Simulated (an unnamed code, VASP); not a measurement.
**WS2: VASP beside the unnamed code**

The input INCAR:

```
SYSTEM = WS2
PREC = Accurate
ENCUT = 520
EDIFF = 1E-7
ISMEAR = 0
SIGMA = 0.01
LREAL = .FALSE.
LASPH = .TRUE.
NELM = 120
ALGO = Normal
ISIF = 3
LWAVE = .FALSE.
LCHARG = .FALSE.
GGA = PS
IBRION = 2
NSW = 80
EDIFFG = -0.001
GGA_COMPAT = .FALSE.
NELMIN = 4
KPAR = 8
```

KPOINTS

```
Automatic mesh
0
G
  12 12 12
  0 0 0
```

POSCAR

```
WS2
1.0
    1.5738034030      0.9086358184      6.3704647103
   -1.5738034030      0.9086358184      6.3704647103
    0.0000000000     -1.8172716367      6.3704647103
W S
1 2
Direct
   -0.0006715136     -0.0006715136     -0.0006715136
    0.7479630318      0.7479630318      0.7479630318
    0.5840084819      0.5840084819      0.5840084819
```

Input for the unnamed code:

```yaml
crystal:
  lattice:
    - [1.5738035143, 0.9086358827, 6.3704661751]
    - [-1.5738035143, 0.9086358827, 6.3704661751]
    - [0.0, -1.8172717653, 6.3704661751]
  atoms:
    - { symbol: W, position: [0.0006715132, 0.0006715132, 0.0006715132] }
    - { symbol: S, position: [0.252036993, 0.252036993, 0.252036993] }
    - { symbol: S, position: [0.4159914938, 0.4159914938, 0.4159914938] }
basis:
  ecutwfc: 420
kpoints:
  mp_grid: { grid: [12, 12, 12] }
hamiltonian:
  xc: pbesol
scf:
  occupations: { method: fixed }
output:
  forces: true
  stress: true
  eigenvalues: true
relax:
  adjacent_minimum: "off"
  f_tol: 0.001
  max_steps: 60
  cell: { stress_tol: 0.01 }
```

Alike in both runs: task relaxation of cell and atoms; functional PBEsol; k mesh 12 × 12 × 12; no spin polarisation.

|  | VASP | unnamed code |
| --- | --- | --- |
| version | VASP 6.6.1 | unnamed code |
| potentials or method | VASP PAW PBE potentials, release 64 (W_sv, S) | scalar-relativistic, plane waves, PAW |
| plane-wave cutoff (eV) | 520 | 420 |
| occupations | gaussian, width 0.01 eV | fixed |
| valence electrons in the cell | 26 | 26 |

```csv
,VASP,unnamed code,unnamed code less VASP
"gap on the k mesh at the Fermi level, each at its own relaxed structure (eV)",1.15,1.15,+0.004
relaxed volume (Å³/atom),18.17,18.23,+0.063
relaxed length of the cell vector where the two differ most in proportion (Å),6.606,6.629,+0.0230
```

VASP's potentials were made for PBE, not for PBEsol.

Neither program's run includes spin-orbit coupling.

Cost of the runs:

|  | VASP | unnamed code |
| --- | --- | --- |
| wall time | not given | 46 s |
| run on | 8 cores (one MPI rank each) | 1 thread |
| processor | Intel Xeon Platinum 8375C (Ice Lake) | Intel Xeon 6975P-C (Granite Rapids) |
| launch command | `mpirun -np 8 vasp_std > vasp.out` | `dft run input.yaml --threads 1 --pin off --max-ram 3072MiB --backend cpu --events-out ev --progress --plain --runs-dir out` |

Each time is that of a single run on a host shared with other jobs, which can slow it. The unnamed code's time covers its whole relaxation, of 5 steps. The unnamed code was a development build. These times show the scale of the cost.
